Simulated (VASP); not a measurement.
A run of VASP 6.6.1:

File INCAR:

```
SYSTEM = Ti
PREC = Accurate ; ENCUT = 500
EDIFF = 1E-6 ; ISMEAR = 0
SIGMA = 0.1 ; LREAL = .False.
LASPH = .True. ; NELM = 120
ALGO = Normal ; ISIF = 2
LWAVE = .False. ; LCHARG = .False.
GGA = PS ; NBANDS = 19
GGA_COMPAT = .False.
```

KPOINTS

```
Automatic mesh
0
Gamma
  18 18 10
  0 0 0
```

POSCAR

```
Ti
1.0
    2.9000872752      0.0000000000      0.0000000000
   -1.4500436376      2.5115492536      0.0000000000
    0.0000000000      0.0000000000      4.5905551875
Ti
2
Direct
    0.3333333333      0.6666666667      0.2500000000
    0.6666666667      0.3333333333      0.7500000000
```

Potentials or basis: VASP PAW PBE potentials, release 64 (Ti_sv).

The run is started by

```sh
$ cat potpaw_PBE.64/Ti_sv/POTCAR > POTCAR
$ mpirun -np 1 vasp_std > vasp.out
```

Hardware: 1 thread of Intel Xeon 8481C (shared host).

Q: Estimate the wall time of this run.

A: Run time: 2.1 min on 1 thread of Intel Xeon 8481C, on a shared host, peak memory 0.23 GiB. Counts: scf iterations 13, k points 222.
